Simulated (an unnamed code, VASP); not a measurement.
# One calculation of Re, two programs

```
CELL_PARAMETERS angstrom
2.75983 0.00000 0.00000
-1.37991 2.39008 0.00000
0.00000 0.00000 4.45723
ATOMIC_POSITIONS crystal
Re 0.33333 0.66667 0.25000
Re 0.66667 0.33333 0.75000
```

Alike in both runs: task single point; functional r2SCAN; k mesh 13 × 13 × 7; occupations methfessel-paxton of order 1, width 0.6 eV; no spin polarisation.

|  | VASP | unnamed code |
| --- | --- | --- |
| version | VASP 6.6.1 | unnamed code |
| potentials or method | VASP PAW PBE potentials, release 64 (Re) | plane waves (500 eV) with PAW, scalar-relativistic |
| plane-wave cutoff (eV) | 520 | 500 |
| valence electrons in the cell | 14 | 30 |

The unnamed code gave:

```
pressure (GPa)                                                : -0.2
traceless stress, the component that is largest in VASP (GPa) : 0.13
```

Problem. What did VASP give for the same quantities?

Solution. Pressure (GPa): -0.1; traceless stress, the component that is largest in VASP (GPa): 0.06.

VASP's potentials were made for PBE, not for r2SCAN. VASP's potentials hold 14 valence electrons a cell and the unnamed code's 30, so a difference there can come from the potentials and not from the codes.

Spin-orbit coupling is off throughout.

Time and hardware:

- unnamed code: 4.9 s of wall time on 2 threads of an Arm Neoverse V1, started by `dft run input.yaml --threads 2 --pin off --max-ram 5120MiB --backend cpu --events-out ev --progress --plain --runs-dir out`.

Each time is that of a single run on a shared host, so it is rough. A run may also have computed things that aren't shown. The unnamed code was a development build.
